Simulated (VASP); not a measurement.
# HgPd: single point with LDA

Crystal: HgPd.

```
Hg Pd
1.0
     2.98669    0.00000    0.00000
     0.00000    2.98669    0.00000
     0.00000    0.00000    3.68613
Hg Pd
1 1
Direct
  0.00000 0.00000 0.00000
  0.50000 0.50000 0.50000
```

```yaml
Program: VASP 6.6.1
Task: single point
Functional: LDA
Potentials_or_basis: VASP PAW LDA potentials, release 64 (Hg, Pd)
Cutoff: 520 eV
k_mesh: 10 × 10 × 10
Occupations: fermi-dirac, width 0.08 eV
Spin: no spin polarisation
Dipole_correction: no
Further_INCAR_settings: ALGO = Normal; EDIFF = 1e-06; NBANDS = 18
```

```yaml
Pressure: 1.8 GPa
Band_gap_on_the_k_mesh: zero (bands 11 and 12 overlap by 3.99 eV)
```

Stress tensor (GPa, compression positive):
```
1.75 0.00 0.00
0.00 1.75 0.00
0.00 0.00 1.88
```

Levels at points of the mesh, in eV from the Fermi level:
| k point | band 9 | band 10 | band 11 | band 12 | band 13 | band 14 |
| --- | --- | --- | --- | --- | --- | --- |
| (0.00, 0.00, 0.00) | -1.52 | -1.52 | -1.38 | 2.49 | 8.36 | 8.36 |
| (0.50, 0.00, 0.00) | -3.60 | -2.53 | -2.02 | 0.28 | 10.03 | 10.35 |
| (0.50, 0.50, 0.00) | -1.67 | -0.80 | -0.13 | -0.13 | 3.46 | 6.65 |
| (0.00, 0.00, 0.50) | -2.46 | -2.46 | -1.99 | -1.56 | 13.18 | 13.18 |
| (0.50, 0.00, 0.50) | -1.66 | -1.51 | -1.37 | -0.96 | 2.13 | 4.64 |
| (0.50, 0.50, 0.50) | -1.74 | -0.80 | 1.74 | 5.57 | 5.57 | 6.55 |

It took 16 s on 1 thread of Intel(R) Xeon(R) 6975P-C (Granite Rapids) (shared host), peak memory 0.19 GiB.

Caveat: spin-orbit coupling is left out, which moves the levels of the heavy elements.
